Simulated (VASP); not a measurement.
# Ge (Fm-3m) in VASP: notebook

The runs below take Ge through electric field gradients, with PBE.

All numbers are computed with VASP 6.6.1; they aren't measurements. Logs are shortened: lines on timing, memory, paths and dates and some standing lists are left out, and cuts for length are marked.

## (1) The cell of the first run

It takes space group Fm-3m (No. 225, cubic). The conventional cell has a = 4.192 Å, b = 4.192 Å, c = 4.192 Å, α = 90.00°, β = 90.00°, γ = 90.00°. Within 3.9 Å of Ge (site symmetry m-3m) lie 12 Ge at 2.96 Å.

## (2) Electric field gradients, PBE (volume scaled by 0.9405)

File INCAR:

```
SYSTEM = Ge
ALGO     = Normal         ! electronic algorithm
EDIFF    = 1E-8           ! SCF threshold, eV
ENCUT    = 520            ! plane-wave cutoff, eV
GGA      = PE             ! functional
ISIF     = 2              ! what is computed and relaxed
ISMEAR   = -1             ! smearing method
LASPH    = .True.         ! aspherical terms in the spheres
LCHARG   = .False.        ! write CHGCAR
LEFG     = .True.       
LREAL    = .False.        ! projectors in reciprocal space
LWAVE    = .False.        ! write WAVECAR
NBANDS   = 13             ! bands
NELM     = 100            ! most SCF steps
PREC     = Accurate       ! precision mode
SIGMA    = 0.08           ! smearing width, eV
```

File KPOINTS:

```
k-points
0
Gamma
  16 16 16
  0 0 0
```

File POSCAR:

```
Ge
1.0
    0.0000000000      2.0960223813      2.0960223813
    2.0960223813      0.0000000000      2.0960223813
    2.0960223813      2.0960223813      0.0000000000
Ge
1
Direct
    0.0000000000      0.0000000000      0.0000000000
```

Potentials or basis: VASP PAW PBE potentials, release 64 (Ge_d).

Started as:

```
> cat potpaw_PBE.64/Ge_d/POTCAR > POTCAR
> mpirun -np 1 vasp_std > vasp.out
```

OUTCAR:

```text
SYSTEM = Ge
   EDIFF = 1E-8
   ENCUT = 520
   GGA = PE
   ISIF = 2
   ISMEAR = -1
   LASPH = .True.
   LREAL = .False.
   NELM = 100
   PREC = Accurate

 ion  position               nearest neighbor table
   1  0.000  0.000  0.000-

  LATTYP: Found a face centered cubic cell.
 ALAT       =     4.1920447626

  Lattice vectors:

 A1 = (   0.0000000000,   2.0960223813,   2.0960223813)
 A2 = (   2.0960223813,   0.0000000000,   2.0960223813)
 A3 = (   2.0960223813,   2.0960223813,   0.0000000000)

Analysis of symmetry for initial positions (statically):
=====================================================================
 Subroutine PRICEL returns:
 Original cell was already a primitive cell.

 Routine SETGRP: Setting up the symmetry group for a
 face centered cubic supercell.

 Subroutine GETGRP returns: Found 48 space group operations
 (whereof 48 operations were pure point group operations)
 out of a pool of 48 trial point group operations.

The static configuration has the point symmetry O_h .

Analysis of symmetry for dynamics (positions and initial velocities):
=====================================================================
 Subroutine PRICEL returns:
 Original cell was already a primitive cell.

 Routine SETGRP: Setting up the symmetry group for a
 face centered cubic supercell.

 Subroutine GETGRP returns: Found 48 space group operations
 (whereof 48 operations were pure point group operations)
 out of a pool of 48 trial point group operations.

The dynamic configuration has the point symmetry O_h .

 Subroutine INISYM returns: Found 48 space group operations
 (whereof 48 operations are pure point group operations),
 and found     1 'primitive' translations

----------------------------------------------------------------------------------------

                                     Primitive cell

  volume of cell :      18.4170

  direct lattice vectors                    reciprocal lattice vectors
     0.000000000  2.096022381  2.096022381    -0.238547071  0.238547071  0.238547071
     2.096022381  0.000000000  2.096022381     0.238547071 -0.238547071  0.238547071
     2.096022381  2.096022381  0.000000000     0.238547071  0.238547071 -0.238547071

  length of vectors
     2.964223279  2.964223279  2.964223279     0.413175647  0.413175647  0.413175647

  position of ions in fractional coordinates (direct lattice)
     0.000000000  0.000000000  0.000000000

  ion indices of the primitive-cell ions
   primitive index   ion index
                 1           1

----------------------------------------------------------------------------------------

 KPOINTS: k-points

Automatic generation of k-mesh.
 Grid dimensions read from file:
 generate k-points for:   16   16   16

 Generating k-lattice:

  Cartesian coordinates                     Fractional coordinates (reciprocal lattice)
    -0.014909192  0.014909192  0.014909192     0.062500000  0.000000000  0.000000000
     0.014909192 -0.014909192  0.014909192     0.000000000  0.062500000  0.000000000
     0.014909192  0.014909192 -0.014909192     0.000000000  0.000000000  0.062500000

  Length of vectors
     0.025823478  0.025823478  0.025823478

  Shift w.r.t. Gamma in fractional coordinates (k-lattice)
     0.000000000  0.000000000  0.000000000

 Subroutine IBZKPT returns following result:
 ===========================================

 Found    145 irreducible k-points:

 Following reciprocal coordinates:
            Coordinates               Weight
  0.000000  0.000000  0.000000      1.000000
  0.062500  0.000000  0.000000      8.000000
  0.125000  0.000000  0.000000      8.000000
  0.187500  0.000000  0.000000      8.000000
  0.250000  0.000000  0.000000      8.000000
  0.312500  0.000000  0.000000      8.000000
[... 16 lines left out ...]
 -0.125000  0.062500  0.000000     24.000000
 -0.062500  0.062500  0.000000     12.000000
 [... further k-points ...]
   k-points           NKPTS =    145   k-points in BZ     NKDIM =    145   number of bands    NBANDS=     13
   number of dos      NEDOS =    301   number of ions     NIONS =      1
   total plane-waves  NPLWV =  13824
   dimension x,y,z NGX =    24 NGY =   24 NGZ =   24
   dimension x,y,z NGXF=    48 NGYF=   48 NGZF=   48
   ions per type =               1
   NGX,Y,Z   is equivalent  to a cutoff of  13.46, 13.46, 13.46 a.u.
   NGXF,Y,Z  is equivalent  to a cutoff of  26.92, 26.92, 26.92 a.u.
 SYSTEM =  Ge
   PREC   = accura    normal or accurate (medium, high low for compatibility)
   ISTART =      0    job   : 0-new  1-cont  2-samecut
   ICHARG =      2    charge: 1-file 2-atom 10-const
   ISPIN  =      1    spin polarized calculation?
   LNONCOLLINEAR =      F non collinear calculations
   LSORBIT =      F    spin-orbit coupling
   LASPH  =      T    aspherical Exc in radial PAW
   ENCUT  =  520.0 eV  38.22 Ry    6.18 a.u.   5.51  5.51  5.51*2*pi/ulx,y,z
   NELM   =    100;   NELMIN=  2; NELMDL= -5     # of ELM steps
   EDIFF  = 0.1E-07   stopping-criterion for ELM
   LREAL  =      F    real-space projection
   EDIFFG = 0.1E-06   stopping-criterion for IOM
   NSW    =      0    number of steps for IOM
   IBRION =     -1    ionic relax: 0-MD 1-quasi-New 2-CG
   NFREE  =      0    steps in history (QN), initial steepest desc. (CG)
   ISIF   =      2    stress and relaxation
   ISYM   =      2    0-nonsym 1-usesym 2-fastsym
   POTIM  = 0.5000    time-step for ionic-motion
   TEBEG  =    0.0;   TEEND  =   0.0 temperature during run
   PSTRESS=    0.0 pullay stress
   NELECT =      14.0000    total number of electrons
   NUPDOWN=      -1.0000    fix difference up-down
   EMIN   =  10.00;   EMAX   =-10.00  energy-range for DOS
   EFERMI =   0.00;   METHOD = LEGACY
   ISMEAR =    -1;   SIGMA  =   0.08  broadening in eV -4-tet -1-fermi 0-gaus
   EFERMI_NEDOS =   21; number of points for ismear=-14 and -15
   IALGO  =     38    algorithm
   IMIX   =      4    mixing-type and parameters
     AMIX     =   0.40;   BMIX     =  1.00
     AMIX_MAG =   1.60;   BMIX_MAG =  1.00
  volume/ion in A,a.u.               =      18.42       124.28
  Fermi-wavevector in a.u.,A,eV,Ry     =   1.494095  2.823430 30.372563  2.232320
  Thomas-Fermi vector in A             =   2.606412
   LORBIT       =      0    0 simple, 1 ext, 2 COOP (PROOUT), +10 PAW based schemes
   GGA     = PE    functional components
   LHFCALC =     F    Hartree Fock is set to
   AEXX    =    0.0000 exact exchange contribution
   IVDW    =     0    specifies the selected vdW correction
   LEPSILON=     F    determine dielectric tensor
   LRPA    =     F    only Hartree local field effects (RPA)
 non-spin polarized calculation
  energy-cutoff  :      520.00
  volume of cell :       18.42
 maximum number of plane-waves:       531
 NGX is ok and might be reduce to    24
   NGX = 11   NGY = 11   NGZ = 11

 number of electron      13.9999990 magnetization

 Free energy of the ion-electron system (eV)
  ---------------------------------------------------
  ext. energy  EPLUGINS =         0.00000000
  ---------------------------------------------------
  free energy    TOTEN  =        -4.17696840 eV

  energy without entropy =       -4.16606390  energy(sigma->0) =       -4.17151615

 E-fermi :   7.1610     XC(G=0): -11.4184

 val. band max:        7.1384581930   @ k =  -0.3750   0.2500   0.0000
 cond. band min:       7.1641666550   @ k =  -0.4375   0.3125   0.0625
 fundamental gap:      0.0257084620
 Fermi energy:         7.1609880121

 k-point     1 :       0.0000    0.0000    0.0000
  band No.  band energies     occupation
      1     -17.6698      2.00000
      2     -17.6698      2.00000
      3     -17.6698      2.00000
      4     -17.6165      2.00000
      5     -17.6165      2.00000
      6      -6.3163      2.00000
      7      16.3011      0.00000
      8      16.3011      0.00000
      9      16.3011      0.00000
     10      21.3025      0.00000
     11      21.3025      0.00000
     12      21.3025      0.00000
     13      22.2549      0.00000
[... 353 lines left out ...]
 k-point    24 :      -0.0625    0.0625    0.0000
  band No.  band energies     occupation
      1     -17.6707      2.00000
      2     -17.6649      2.00000
      3     -17.6624      2.00000
      4     -17.6190      2.00000
      5     -17.6144      2.00000
      6      -6.0512      2.00000
      7      14.4142      0.00000
      8      14.9209      0.00000
      9      16.3469      0.00000
     10      20.2955      0.00000
     11      21.5410      0.00000
     12      22.3967      0.00000
     13      24.8539      0.00000

 [... further k-points ...]

------------------------ aborting loop because EDIFF is reached ----------------------------------------

  FORCE on cell =-STRESS in cart. coord.  units (eV):
  Direction    XX          YY          ZZ          XY          YZ          ZX
  --------------------------------------------------------------------------------------
  -------------------------------------------------------------------------------------
  Total        0.5113491      0.5113491      0.5113491      0.0000000      0.0000000      0.0000000
  in kB       44.4846678     44.4846678     44.4846678      0.0000000      0.0000000      0.0000000
  external PRESSURE =      44.4846678 kB  Pullay stress =       0.0000000 kB

 VOLUME and BASIS-vectors are now :
 -----------------------------------------------------------------------------
  energy-cutoff  :      520.00
  volume of cell :       18.42
      direct lattice vectors                 reciprocal lattice vectors
     0.000000000  2.096022381  2.096022381    -0.238547071  0.238547071  0.238547071
     2.096022381  0.000000000  2.096022381     0.238547071 -0.238547071  0.238547071
     2.096022381  2.096022381  0.000000000     0.238547071  0.238547071 -0.238547071

 POSITION                                       TOTAL-FORCE (eV/Angst)
 -----------------------------------------------------------------------------------
      0.00000      0.00000      0.00000         0.000000      0.000000      0.000000
 -----------------------------------------------------------------------------------
    total drift:                               -0.000000      0.000000      0.000000

  FREE ENERGIE OF THE ION-ELECTRON SYSTEM (eV)
  ---------------------------------------------------
  free  energy   TOTEN  =        -4.1769684020 eV

  energy  without entropy=       -4.1660638969  energy(sigma->0) =       -4.17151615

 Electric field gradients (V/A^2)
---------------------------------------------------------------------
 ion       V_xx      V_yy      V_zz      V_xy      V_xz      V_yz
---------------------------------------------------------------------
   1      -0.000     0.000     0.000    -0.001    -0.001    -0.001
---------------------------------------------------------------------

 Electric field gradients after diagonalization (V/A^2)
 (convention: |V_zz| > |V_xx| > |V_yy|)
----------------------------------------------------------------------
 ion       V_xx      V_yy      V_zz     asymmetry (V_yy - V_xx)/ V_zz
----------------------------------------------------------------------
   1       0.001     0.001    -0.003       0.000
----------------------------------------------------------------------

           NMR quadrupolar parameters

 Cq : quadrupolar parameter    Cq=e*Q*V_zz/h
 eta: asymmetry parameters     (V_yy - V_xx)/ V_zz
 Q  : nuclear electric quadrupole moment in mb (millibarn)
----------------------------------------------------------------------
 ion       Cq(MHz)       eta       Q (mb)
----------------------------------------------------------------------
   1      -0.000       0.000       1.000
----------------------------------------------------------------------
```

Run time: 11 s. Hardware: 1 thread of Intel Xeon 6975P-C (Granite Rapids), shared host; peak memory 0.16 GiB.

Results:

| Item | Value |
| --- | --- |
| Free energy | -4.1770 eV |
| Pressure | 4.4 GPa |
| Band gap on the k mesh | zero (band 7 reaches 16.30 eV, above the bottom of band 8 at 4.65 eV) |

Caveat: without QUAD_EFG the Cq values of the log hold for a quadrupole moment of 1 mb, not for the nuclei.

## (3) Electric field gradients, PBE (volume scaled by 0.97)

File INCAR:

```
SYSTEM = Ge
PREC = Accurate
ENCUT = 520
EDIFF = 1E-8
ISMEAR = -1
SIGMA = 0.08
LREAL = .FALSE.
LASPH = .TRUE.
NELM = 80
ALGO = Normal
ISIF = 2
LWAVE = .FALSE.
LCHARG = .FALSE.
GGA = PE
LEFG = .TRUE.
NBANDS = 13
```

File KPOINTS:

```
regular mesh
0
G
  16 16 16
  0 0 0
```

File POSCAR:

```
Ge
1.0
    0.0000000000      2.1177119820      2.1177119820
    2.1177119820      0.0000000000      2.1177119820
    2.1177119820      2.1177119820      0.0000000000
Ge
1
Direct
    0.0000000000      0.0000000000      0.0000000000
```

Potentials or basis: VASP PAW PBE potentials, release 64 (Ge_d).

Started as:

```
> cat potpaw_PBE.64/Ge_d/POTCAR > POTCAR
> mpirun -np 1 vasp_std > vasp.out
```

OUTCAR:

```text
SYSTEM = Ge
   PREC = Accurate
   ENCUT = 520
   EDIFF = 1E-8
   ISMEAR = -1
   LREAL = .FALSE.
   LASPH = .TRUE.
   NELM = 80
   ISIF = 2
   GGA = PE

 ion  position               nearest neighbor table
   1  0.000  0.000  0.000-

  LATTYP: Found a face centered cubic cell.
 ALAT       =     4.2354239640

  Lattice vectors:

 A1 = (   0.0000000000,   2.1177119820,   2.1177119820)
 A2 = (   2.1177119820,   0.0000000000,   2.1177119820)
 A3 = (   2.1177119820,   2.1177119820,   0.0000000000)

[... 588 lines left out ...]
    total drift:                               -0.000000      0.000000      0.000000

  FREE ENERGIE OF THE ION-ELECTRON SYSTEM (eV)
  ---------------------------------------------------
  free  energy   TOTEN  =        -4.1888183278 eV

  energy  without entropy=       -4.1780157653  energy(sigma->0) =       -4.18341705

 Electric field gradients (V/A^2)
---------------------------------------------------------------------
 ion       V_xx      V_yy      V_zz      V_xy      V_xz      V_yz
---------------------------------------------------------------------
   1      -0.000     0.000    -0.000    -0.003    -0.003    -0.003
---------------------------------------------------------------------

 Electric field gradients after diagonalization (V/A^2)
 (convention: |V_zz| > |V_xx| > |V_yy|)
----------------------------------------------------------------------
 ion       V_xx      V_yy      V_zz     asymmetry (V_yy - V_xx)/ V_zz
----------------------------------------------------------------------
   1       0.003     0.003    -0.005       0.000
----------------------------------------------------------------------

           NMR quadrupolar parameters

 Cq : quadrupolar parameter    Cq=e*Q*V_zz/h
 eta: asymmetry parameters     (V_yy - V_xx)/ V_zz
 Q  : nuclear electric quadrupole moment in mb (millibarn)
----------------------------------------------------------------------
 ion       Cq(MHz)       eta       Q (mb)
----------------------------------------------------------------------
   1      -0.000       0.000       1.000
----------------------------------------------------------------------
```

stdout:

```text
POSCAR found type information on POSCAR Ge
 POSCAR found :  1 types and       1 ions
 scaLAPACK will be used
 LDA part: xc-table for (Slater+PW92), standard interpolation
 POSCAR, INCAR and KPOINTS ok, starting setup
 FFT: planning ... GRIDC
 FFT: planning ... GRID_SOFT
 FFT: planning ... GRID
 WAVECAR not read
 entering main loop
ion   1
```

It took 10 s on 1 thread of Intel Xeon 6975P-C (Granite Rapids), shared host; peak memory 0.15 GiB.

Results:

- Free energy: -4.1888 eV
- Pressure: 2.1 GPa
- Band gap on the k mesh: zero (band 7 reaches 15.66 eV, above the bottom of band 8 at 4.39 eV)

Levels at points of the mesh, in eV from the Fermi level:
| k point | band 4 | band 5 | band 6 | band 7 | band 8 | band 9 | band 10 | band 11 |
| --- | --- | --- | --- | --- | --- | --- | --- | --- |
| (0.00, 0.00, 0.00) | -24.77 | -24.77 | -13.21 | 8.84 | 8.84 | 8.84 | 13.94 | 13.94 |
| (0.50, 0.00, 0.00) | -24.72 | -24.72 | -7.96 | -5.59 | 6.78 | 6.78 | 12.03 | 12.62 |
| (0.50, 0.50, 0.00) | -24.71 | -24.71 | -5.66 | -4.33 | 2.55 | 2.55 | 6.33 | 6.62 |

Caveat: without QUAD_EFG the Cq values of the log hold for a quadrupole moment of 1 mb, not for the nuclei.

(Continued in part 2 of 2.)
